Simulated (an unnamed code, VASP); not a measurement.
## Co in VASP and in the unnamed code

```
CELL_PARAMETERS angstrom
2.42738 0.00000 0.00000
-1.21369 2.10217 0.00000
0.00000 0.00000 3.92305
ATOMIC_POSITIONS crystal
Co 0.33333 0.66667 0.25000
Co 0.66667 0.33333 0.75000
```

Alike in both runs: functional LDA; k mesh 14 × 14 × 8; occupations fermi-dirac, width 0.05 eV; collinear spin.

The unnamed code relaxed the structure, and its values are those at the end. VASP's run is a single point on that final structure, the one shown.

|  | VASP | unnamed code |
| --- | --- | --- |
| version | VASP 6.6.1 | unnamed code |
| potentials or method | VASP PAW LDA potentials, release 64 (Co_sv), cutoff 600 eV | plane waves (420 eV) with PAW, scalar-relativistic |
| valence electrons in the cell | 34 | 34 |

The unnamed code gave:

```
pressure (GPa)                                                : 0.0
net moment per atom (μB)                                      : 1.51
size of the moment on the site where the two differ most (μB) : 1.56
```

Question: Estimate VASP's values.

Answer: Pressure (GPa): -4.1; net moment per atom (μB): 1.50; size of the moment on the site where the two differ most (μB): 1.53.

LDA's correlation is that of Perdew and Zunger in VASP and of Perdew and Wang (1992) in the unnamed code. Site moments also hang on the region over which each program counts them. One of these differences is far larger than is usual between the two programs; its cause wasn't traced.
